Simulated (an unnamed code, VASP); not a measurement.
**One calculation of GaSb, two programs**

File INCAR:

```
PREC = Accurate
ENCUT = 520
EDIFF = 1E-7
ISMEAR = 0
SIGMA = 0.15
LREAL = False
LASPH = True
NELM = 100
ALGO = Normal
ISIF = 2
LWAVE = False
LCHARG = True
GGA = PE
LELF = True
LVHAR = True
NBANDS = 16
```

KPOINTS

```
regular mesh
0
Gamma
  14 14 14
```

File POSCAR:

```
GaSb
1.0
    0.0000000000      3.2622440383      3.0924675687
    3.0924675687      0.0000000000      3.0924675687
    3.0924675687      3.2622440383      0.0000000000
Ga Sb
1 1
Direct
    0.0000000000      0.0000000000      0.0000000000
    0.7500000000      0.7500000000      0.7500000000
```

Input for the unnamed code:

```yaml
crystal:
  lattice:
    - [0.0, 3.2622440383, 3.0924675687]
    - [3.0924675687, 0.0, 3.0924675687]
    - [3.0924675687, 3.2622440383, 0.0]
  atoms:
    - { symbol: Ga, position: [0.0, 0.0, 0.0] }
    - { symbol: Sb, position: [0.75, 0.75, 0.75] }
basis:
  ecutwfc: 420
kpoints:
  mp_grid: { grid: [14, 14, 14] }
hamiltonian:
  xc: pbe
  pseudopotentials: { kind: paw, paw: { folder: soft_1 } }
scf:
  occupations: { method: gaussian, width: 0.15 }
output:
  forces: true
  stress: true
  eigenvalues: true
```

Alike in both runs: task single point; functional PBE; k mesh 14 × 14 × 14; occupations gaussian, width 0.15 eV; no spin polarisation.

|  | VASP | unnamed code |
| --- | --- | --- |
| version | VASP 6.6.1 | unnamed code |
| potentials or method | VASP PAW PBE potentials, release 64 (Ga_d, Sb) | scalar-relativistic, plane waves, PAW |
| plane-wave cutoff (eV) | 520 | 420 |
| valence electrons in the cell | 18 | 28 |

```csv
,VASP,unnamed code,unnamed code less VASP
gap on the k mesh at the Fermi level (eV),none,none,-
pressure (GPa),-1.6,-1.6,-0.05
"traceless stress, the component that is largest in VASP (GPa)",-1.56,-1.56,-0.003
```

A gap of «none» marks a metal or a gap that the smearing closes. VASP's potentials hold 18 valence electrons a cell and the unnamed code's 28, so a difference there can come from the potentials and not from the codes.

Spin-orbit coupling is off throughout.

Cost of the runs:

- unnamed code: 12 s of wall time on 1 thread of an Intel Xeon 6975P-C (Granite Rapids), started by `dft run input.yaml --threads 1 --pin off --max-ram 2048MiB --backend cpu --events-out ev --progress --plain --runs-dir out`.

Each run was timed once on a host shared with other jobs, which can slow it. A run may also have computed things that aren't shown. The unnamed code was a development build.
